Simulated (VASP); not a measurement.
# MnO (rocksalt type) (Fm-3m) in VASP: a series of runs, part 2 of 2

VASP 6.6.1.

## (4) Electric field gradients, PBE, collinear spin, ferromagnetic start (volume scaled by 0.9405)

The input, INCAR:

```
  PREC = Accurate
  ENCUT = 520
  EDIFF = 1E-8
  ISMEAR = -1
  SIGMA = 0.05
  LREAL = F
  LASPH = T
  NELM = 150
  ALGO = Normal
  ISIF = 2
  LWAVE = F
  LCHARG = F
  ISPIN = 2
  MAGMOM = 4 0
  LORBIT = 11
  LMAXMIX = 4
  GGA = PE
  LEFG = T
  NBANDS = 20
```

The input, KPOINTS:

```
Automatic mesh
0
Gamma
  13 13 13
```

The input, POSCAR:

```
MnO
1.0
    0.0000000000      2.1747792586      2.1747792586
    2.1747792586      0.0000000000      2.1747792586
    2.1747792586      2.1747792586      0.0000000000
Mn O
1 1
Direct
    0.0000000000      0.0000000000      0.0000000000
    0.5000000000      0.5000000000      0.5000000000
```

Potentials or basis: VASP PAW PBE potentials, release 64 (Mn_pv, O).

On the command line:

```bash
$ cat potpaw_PBE.64/Mn_pv/POTCAR potpaw_PBE.64/O/POTCAR > POTCAR
$ mpirun -np 1 vasp_std > vasp.out
```

OUTCAR:

```text
PREC = Accurate
   ENCUT = 520
   EDIFF = 1E-8
   ISMEAR = -1
   LREAL = F
   LASPH = T
   NELM = 150
   ISIF = 2
   ISPIN = 2
   LORBIT = 11
   GGA = PE

 ion  position               nearest neighbor table
   1  0.000  0.000  0.000-   2 2.17   2 2.17   2 2.17   2 2.17   2 2.17   2 2.17
   2  0.500  0.500  0.500-   1 2.17   1 2.17   1 2.17   1 2.17   1 2.17   1 2.17

  LATTYP: Found a face centered cubic cell.
 ALAT       =     4.3495585172

  Lattice vectors:

 A1 = (   0.0000000000,   2.1747792586,   2.1747792586)
 A2 = (   2.1747792586,   0.0000000000,   2.1747792586)
 A3 = (   2.1747792586,   2.1747792586,   0.0000000000)

Analysis of symmetry for initial positions (statically):
=====================================================================
 Subroutine PRICEL returns:
 Original cell was already a primitive cell.

 Routine SETGRP: Setting up the symmetry group for a
 face centered cubic supercell.

 Subroutine GETGRP returns: Found 48 space group operations
 (whereof 48 operations were pure point group operations)
 out of a pool of 48 trial point group operations.

The static configuration has the point symmetry O_h .

Analysis of symmetry for dynamics (positions and initial velocities):
=====================================================================
 Subroutine PRICEL returns:
 Original cell was already a primitive cell.

 Routine SETGRP: Setting up the symmetry group for a
[... 1289 lines left out ...]
  Direction    XX          YY          ZZ          XY          YZ          ZX
  --------------------------------------------------------------------------------------
  -------------------------------------------------------------------------------------
  Total        0.9979464      0.9979464      0.9979464      0.0000000      0.0000000      0.0000000
  in kB       77.7216904     77.7216904     77.7216904      0.0000000      0.0000000      0.0000000
  external PRESSURE =      77.7216904 kB  Pullay stress =       0.0000000 kB

 VOLUME and BASIS-vectors are now :
 -----------------------------------------------------------------------------
  energy-cutoff  :      520.00
  volume of cell :       20.57
      direct lattice vectors                 reciprocal lattice vectors
     0.000000000  2.174779259  2.174779259    -0.229908391  0.229908391  0.229908391
     2.174779259  0.000000000  2.174779259     0.229908391 -0.229908391  0.229908391
     2.174779259  2.174779259  0.000000000     0.229908391  0.229908391 -0.229908391

 POSITION                                       TOTAL-FORCE (eV/Angst)
 -----------------------------------------------------------------------------------
      0.00000      0.00000      0.00000        -0.000000     -0.000000     -0.000000
      2.17478      2.17478      2.17478         0.000000      0.000000      0.000000
 -----------------------------------------------------------------------------------
    total drift:                                0.000000     -0.000000     -0.000000

  FREE ENERGIE OF THE ION-ELECTRON SYSTEM (eV)
  ---------------------------------------------------
  free  energy   TOTEN  =       -16.3720700550 eV

  energy  without entropy=      -16.3627959437  energy(sigma->0) =      -16.36743300

 Electric field gradients (V/A^2)
---------------------------------------------------------------------
 ion       V_xx      V_yy      V_zz      V_xy      V_xz      V_yz
---------------------------------------------------------------------
   1      -0.000     0.000    -0.000     0.003     0.003     0.003
   2       0.000     0.000    -0.000    -0.002    -0.002    -0.002
---------------------------------------------------------------------

 Electric field gradients after diagonalization (V/A^2)
 (convention: |V_zz| > |V_xx| > |V_yy|)
----------------------------------------------------------------------
 ion       V_xx      V_yy      V_zz     asymmetry (V_yy - V_xx)/ V_zz
----------------------------------------------------------------------
   1      -0.003    -0.003     0.005       0.000
   2       0.002     0.002    -0.003       0.000
----------------------------------------------------------------------

           NMR quadrupolar parameters

 Cq : quadrupolar parameter    Cq=e*Q*V_zz/h
 eta: asymmetry parameters     (V_yy - V_xx)/ V_zz
 Q  : nuclear electric quadrupole moment in mb (millibarn)
----------------------------------------------------------------------
 ion       Cq(MHz)       eta       Q (mb)
----------------------------------------------------------------------
   1       0.000       0.000       1.000
   2      -0.000       0.000       1.000
----------------------------------------------------------------------

 total charge

# of ion       s       p       d       tot
------------------------------------------
    1        0.213   6.198   5.018  11.429
    2        1.562   3.438   0.000   5.000
--------------------------------------------------
tot          1.775   9.635   5.018  16.429

 magnetization (x)

# of ion       s       p       d       tot
------------------------------------------
    1        0.033   0.026   4.120   4.179
    2        0.031   0.157   0.000   0.188
--------------------------------------------------
tot          0.064   0.183   4.120   4.367
```

OSZICAR:

```text
N       E                     dE             d eps       ncg     rms          rms(c)
DAV:   1     0.169014056884E+03    0.16901E+03   -0.10261E+04  6744   0.113E+03
DAV:   2    -0.103260744127E+02   -0.17934E+03   -0.16696E+03  6896   0.329E+02
DAV:   3    -0.185769525809E+02   -0.82509E+01   -0.81543E+01  7564   0.761E+01
DAV:   4    -0.186346274518E+02   -0.57675E-01   -0.57662E-01  7712   0.657E+00
DAV:   5    -0.186350861725E+02   -0.45872E-03   -0.45871E-03  7528   0.588E-01    0.147E+01
DAV:   6    -0.166547208196E+02    0.19804E+01   -0.88356E+00  9184   0.342E+01    0.131E+01
DAV:   7    -0.163835254683E+02    0.27120E+00   -0.11359E+00  7860   0.157E+01    0.815E+00
DAV:   8    -0.163820543654E+02    0.14711E-02   -0.98949E-02  7412   0.235E+00    0.485E+00
DAV:   9    -0.163686646665E+02    0.13390E-01   -0.28791E-02  7640   0.188E+00    0.115E+00
DAV:  10    -0.163718123692E+02   -0.31477E-02   -0.57749E-03  7380   0.898E-01    0.231E-01
DAV:  11    -0.163720366722E+02   -0.22430E-03   -0.78685E-04  7744   0.247E-01    0.704E-02
DAV:  12    -0.163720584573E+02   -0.21785E-04   -0.21785E-05  7488   0.481E-02    0.283E-02
DAV:  13    -0.163720647870E+02   -0.63297E-05   -0.34502E-06  7688   0.185E-02    0.267E-02
DAV:  14    -0.163720698946E+02   -0.51076E-05   -0.41198E-06  7428   0.152E-02    0.606E-03
DAV:  15    -0.163720700548E+02   -0.16018E-06   -0.12789E-07  7680   0.302E-03    0.213E-03
DAV:  16    -0.163720700550E+02   -0.23374E-09   -0.21821E-08  7484   0.129E-03
   1 F= -.16372070E+02 E0= -.16367433E+02  d E =-.927411E-02  mag=     4.5732
```

Run time: 25 s. Hardware: 1 thread of Intel Xeon 6975P-C (Granite Rapids), shared host; peak memory 0.18 GiB.

What came out:

```yaml
Free_energy: -16.3721 eV
Pressure: 7.8 GPa
Net_moment: 4.57 μB per cell
Site_moments: Mn +4.18; O +0.19 μB
Valence_electrons_inside_the_program's_atomic_spheres: Mn 11.43; O 5.00
```

Caveat: without QUAD_EFG the Cq values of the log hold for a quadrupole moment of 1 mb, not for the nuclei; a cell with one magnetic atom can't hold antiferromagnetic order, which such compounds often take; semilocal functionals often make such compounds metallic where correlation or magnetic order opens a gap, which also shifts bond lengths.

## (5) Electric field gradients, PBE, collinear spin, ferromagnetic start (volume scaled by 0.97)

The input, INCAR:

```
SYSTEM = MnO
  PREC = Accurate
  ENCUT = 520
  EDIFF = 1E-8
  ISMEAR = -1
  SIGMA = 0.05
  LREAL = .FALSE.
  LASPH = .TRUE.
  NELM = 150
  ALGO = Normal
  ISIF = 2
  LWAVE = .FALSE.
  LCHARG = .FALSE.
  ISPIN = 2
  MAGMOM = 4 0
  LORBIT = 11
  LMAXMIX = 4
  GGA = PE
  LEFG = .TRUE.
  NBANDS = 20
```

The input, KPOINTS:

```
Automatic mesh
0
G
  13 13 13
  0 0 0
```

The input, POSCAR:

```
MnO
1.0
    0.0000000000      2.1972838340      2.1972838340
    2.1972838340      0.0000000000      2.1972838340
    2.1972838340      2.1972838340      0.0000000000
Mn O
1 1
Direct
    0.0000000000      0.0000000000      0.0000000000
    0.5000000000      0.5000000000      0.5000000000
```

Potentials or basis: VASP PAW PBE potentials, release 64 (Mn_pv, O).

On the command line:

```bash
$ cat potpaw_PBE.64/Mn_pv/POTCAR potpaw_PBE.64/O/POTCAR > POTCAR
$ mpirun -np 1 vasp_std > vasp.out
```

OUTCAR:

```text
SYSTEM = MnO
   PREC = Accurate
   ENCUT = 520
   EDIFF = 1E-8
   ISMEAR = -1
   LREAL = .FALSE.
   LASPH = .TRUE.
   NELM = 150
   ISIF = 2
   ISPIN = 2
   LORBIT = 11
   GGA = PE

 ion  position               nearest neighbor table
   1  0.000  0.000  0.000-   2 2.20   2 2.20   2 2.20   2 2.20   2 2.20   2 2.20
   2  0.500  0.500  0.500-   1 2.20   1 2.20   1 2.20   1 2.20   1 2.20   1 2.20

  LATTYP: Found a face centered cubic cell.
 ALAT       =     4.3945676680

  Lattice vectors:

 A1 = (   0.0000000000,   2.1972838340,   2.1972838340)
 A2 = (   2.1972838340,   0.0000000000,   2.1972838340)
 A3 = (   2.1972838340,   2.1972838340,   0.0000000000)

Analysis of symmetry for initial positions (statically):
=====================================================================
 Subroutine PRICEL returns:
 Original cell was already a primitive cell.

 Routine SETGRP: Setting up the symmetry group for a
 face centered cubic supercell.

 Subroutine GETGRP returns: Found 48 space group operations
 (whereof 48 operations were pure point group operations)
 out of a pool of 48 trial point group operations.

The static configuration has the point symmetry O_h .

Analysis of symmetry for dynamics (positions and initial velocities):
=====================================================================
 Subroutine PRICEL returns:
 Original cell was already a primitive cell.

 Routine SETGRP: Setting up the symmetry group for a
 face centered cubic supercell.

 Subroutine GETGRP returns: Found 48 space group operations
 (whereof 48 operations were pure point group operations)
 out of a pool of 48 trial point group operations.

The dynamic configuration has the point symmetry O_h .

Analysis of structural, dynamic, and magnetic symmetry:
=====================================================================
 Subroutine PRICEL returns:
 Original cell was already a primitive cell.

 Routine SETGRP: Setting up the symmetry group for a
 face centered cubic supercell.

 Subroutine GETGRP returns: Found 48 space group operations
 (whereof 48 operations were pure point group operations)
 out of a pool of 48 trial point group operations.

The overall configuration has the point symmetry O_h .

 Subroutine INISYM returns: Found 48 space group operations
 (whereof 48 operations are pure point group operations),
 and found     1 'primitive' translations

----------------------------------------------------------------------------------------

                                     Primitive cell

  volume of cell :      21.2172

  direct lattice vectors                    reciprocal lattice vectors
     0.000000000  2.197283834  2.197283834    -0.227553670  0.227553670  0.227553670
     2.197283834  0.000000000  2.197283834     0.227553670 -0.227553670  0.227553670
     2.197283834  2.197283834  0.000000000     0.227553670  0.227553670 -0.227553670

  length of vectors
     3.107428598  3.107428598  3.107428598     0.394134518  0.394134518  0.394134518

  position of ions in fractional coordinates (direct lattice)
     0.000000000  0.000000000  0.000000000
[... 108 lines left out ...]
   LRPA    =     F    only Hartree local field effects (RPA)
 spin polarized calculation
  energy-cutoff  :      520.00
  volume of cell :       21.22
 maximum number of plane-waves:       584
   NGX = 11   NGY = 11   NGZ = 11

 number of electron      19.0000001 magnetization       4.6697452

 Free energy of the ion-electron system (eV)
  ---------------------------------------------------
  ext. energy  EPLUGINS =         0.00000000
  ---------------------------------------------------
  free energy    TOTEN  =       -16.39646320 eV

  energy without entropy =      -16.38752542  energy(sigma->0) =      -16.39199431

 E-fermi :   8.0116     XC(G=0): -12.0659

 val. band max:        8.0091013187   @ k =   0.3846   0.0000   0.0000
 cond. band min:       8.0172380907   @ k =  -0.2308   0.2308   0.0769
 fundamental gap:      0.0081367720
 Fermi energy:         8.0115732895

 spin component 1

 k-point     1 :       0.0000    0.0000    0.0000
  band No.  band energies     occupation
      1     -42.3715      1.00000
      2     -42.3715      1.00000
      3     -42.3715      1.00000
      4     -12.6064      1.00000
      5       4.0534      1.00000
      6       4.0534      1.00000
[... 541 lines left out ...]
     19      30.8414      0.00000
     20      31.9236      0.00000

 [... further k-points ...]

 spin component 2

 k-point     1 :       0.0000    0.0000    0.0000
  band No.  band energies     occupation
      1     -37.7895      1.00000
      2     -37.7895      1.00000
      3     -37.7895      1.00000
      4     -12.1721      1.00000
      5       4.4319      1.00000
      6       4.4319      1.00000
[... 541 lines left out ...]
     19      32.0413      0.00000
     20      32.6994      0.00000

 [... further k-points ...]

------------------------ aborting loop because EDIFF is reached ----------------------------------------

  FORCE on cell =-STRESS in cart. coord.  units (eV):
  Direction    XX          YY          ZZ          XY          YZ          ZX
  --------------------------------------------------------------------------------------
  -------------------------------------------------------------------------------------
  Total        0.5169574      0.5169574      0.5169574      0.0000000     -0.0000000      0.0000000
  in kB       39.0370398     39.0370398     39.0370398      0.0000000     -0.0000000      0.0000000
  external PRESSURE =      39.0370398 kB  Pullay stress =       0.0000000 kB

 VOLUME and BASIS-vectors are now :
 -----------------------------------------------------------------------------
  energy-cutoff  :      520.00
  volume of cell :       21.22
      direct lattice vectors                 reciprocal lattice vectors
     0.000000000  2.197283834  2.197283834    -0.227553670  0.227553670  0.227553670
     2.197283834  0.000000000  2.197283834     0.227553670 -0.227553670  0.227553670
     2.197283834  2.197283834  0.000000000     0.227553670  0.227553670 -0.227553670

 POSITION                                       TOTAL-FORCE (eV/Angst)
 -----------------------------------------------------------------------------------
      0.00000      0.00000      0.00000        -0.000000     -0.000000      0.000000
      2.19728      2.19728      2.19728         0.000000      0.000000     -0.000000
 -----------------------------------------------------------------------------------
    total drift:                                0.000000     -0.000000     -0.000000

  FREE ENERGIE OF THE ION-ELECTRON SYSTEM (eV)
  ---------------------------------------------------
  free  energy   TOTEN  =       -16.3964631952 eV

  energy  without entropy=      -16.3875254198  energy(sigma->0) =      -16.39199431

 Electric field gradients (V/A^2)
---------------------------------------------------------------------
 ion       V_xx      V_yy      V_zz      V_xy      V_xz      V_yz
---------------------------------------------------------------------
   1       0.000     0.000    -0.000     0.003     0.003     0.003
   2      -0.000     0.000    -0.000    -0.001    -0.001    -0.001
---------------------------------------------------------------------

 Electric field gradients after diagonalization (V/A^2)
 (convention: |V_zz| > |V_xx| > |V_yy|)
----------------------------------------------------------------------
 ion       V_xx      V_yy      V_zz     asymmetry (V_yy - V_xx)/ V_zz
----------------------------------------------------------------------
   1      -0.003    -0.003     0.007       0.000
   2       0.001     0.001    -0.002       0.000
----------------------------------------------------------------------

           NMR quadrupolar parameters

 Cq : quadrupolar parameter    Cq=e*Q*V_zz/h
 eta: asymmetry parameters     (V_yy - V_xx)/ V_zz
 Q  : nuclear electric quadrupole moment in mb (millibarn)
----------------------------------------------------------------------
 ion       Cq(MHz)       eta       Q (mb)
----------------------------------------------------------------------
   1       0.000       0.000       1.000
   2      -0.000       0.000       1.000
----------------------------------------------------------------------

 total charge

# of ion       s       p       d       tot
------------------------------------------
    1        0.208   6.187   4.997  11.392
    2        1.562   3.427   0.000   4.988
--------------------------------------------------
tot          1.770   9.614   4.997  16.381

 magnetization (x)

# of ion       s       p       d       tot
------------------------------------------
    1        0.033   0.026   4.195   4.254
    2        0.031   0.164   0.000   0.195
--------------------------------------------------
tot          0.064   0.191   4.195   4.449
```

OSZICAR:

```text
N       E                     dE             d eps       ncg     rms          rms(c)
DAV:   1     0.169471914107E+03    0.16947E+03   -0.10383E+04  6728   0.113E+03
DAV:   2    -0.103164420209E+02   -0.17979E+03   -0.16767E+03  6872   0.328E+02
DAV:   3    -0.186237028554E+02   -0.83073E+01   -0.82195E+01  7584   0.764E+01
DAV:   4    -0.186830410943E+02   -0.59338E-01   -0.59326E-01  7676   0.665E+00
DAV:   5    -0.186835348324E+02   -0.49374E-03   -0.49373E-03  7552   0.604E-01    0.142E+01
DAV:   6    -0.166988149663E+02    0.19847E+01   -0.93184E+00  9196   0.343E+01    0.132E+01
DAV:   7    -0.164076292670E+02    0.29119E+00   -0.12093E+00  7832   0.160E+01    0.803E+00
DAV:   8    -0.164070084054E+02    0.62086E-03   -0.10727E-01  7396   0.244E+00    0.477E+00
DAV:   9    -0.163934111005E+02    0.13597E-01   -0.33766E-02  7224   0.199E+00    0.119E+00
DAV:  10    -0.163959895384E+02   -0.25784E-02   -0.66745E-03  7264   0.960E-01    0.263E-01
DAV:  11    -0.163964079505E+02   -0.41841E-03   -0.92383E-04  7688   0.286E-01    0.885E-02
DAV:  12    -0.163964484951E+02   -0.40545E-04   -0.38265E-05  7508   0.733E-02    0.304E-02
DAV:  13    -0.163964568790E+02   -0.83839E-05   -0.68574E-06  7664   0.233E-02    0.310E-02
DAV:  14    -0.163964631495E+02   -0.62705E-05   -0.45698E-06  7404   0.174E-02    0.587E-03
DAV:  15    -0.163964632047E+02   -0.55179E-07   -0.19550E-07  7748   0.392E-03    0.211E-03
DAV:  16    -0.163964631952E+02    0.94624E-08   -0.40554E-08  7504   0.166E-03
   1 F= -.16396463E+02 E0= -.16391994E+02  d E =-.893778E-02  mag=     4.6699
```

stdout:

```text
POSCAR found type information on POSCAR MnO
 POSCAR found :  2 types and       2 ions
 scaLAPACK will be used
 LDA part: xc-table for (Slater+PW92), standard interpolation
 POSCAR, INCAR and KPOINTS ok, starting setup
 FFT: planning ... GRIDC
 FFT: planning ... GRID_SOFT
 FFT: planning ... GRID
 WAVECAR not read
 entering main loop
ion   1

ion   2
```

It took 25 s on 1 thread of Intel Xeon 6975P-C (Granite Rapids), shared host; peak memory 0.18 GiB.

Results:

```
Free energy                                           : -16.3965 eV
Pressure                                              : 3.9 GPa
Net moment                                            : 4.67 μB per cell
Site moments                                          : Mn +4.25; O +0.20 μB
Valence electrons inside the program's atomic spheres : Mn 11.39; O 4.99
```

Caveat: without QUAD_EFG the Cq values of the log hold for a quadrupole moment of 1 mb, not for the nuclei; a cell with one magnetic atom can't hold antiferromagnetic order, which such compounds often take; semilocal functionals often make such compounds metallic where correlation or magnetic order opens a gap, which also shifts bond lengths.

## (6) Summary

```tsv
cell	gap on the mesh (eV)	pressure (GPa)	moment (μB)
a = 3.170 Å, angles 60.0°, 2 atoms	none	-2.5	4.83
a = 3.201 Å, angles 60.0°, 2 atoms	none	-5.5	4.89
a = 3.076 Å, angles 60.0°, 2 atoms	none	7.8	4.57
a = 3.107 Å, angles 60.0°, 2 atoms	none	3.9	4.67
```

Alike in all rows: task electric field gradients; level PBE; potentials or basis VASP PAW PBE potentials, release 64 (Mn_pv, O); spin collinear, ferromagnetic start; k mesh 13 × 13 × 13; cutoff (eV) 520; smearing fermi-dirac 0.05 eV.

Caveats: a cell with one magnetic atom can't hold antiferromagnetic order, which such compounds often take; semilocal functionals often make such compounds metallic where correlation or magnetic order opens a gap, which also shifts bond lengths.

Total energies depend on the potentials used, so only differences within one code and one set of settings carry meaning.
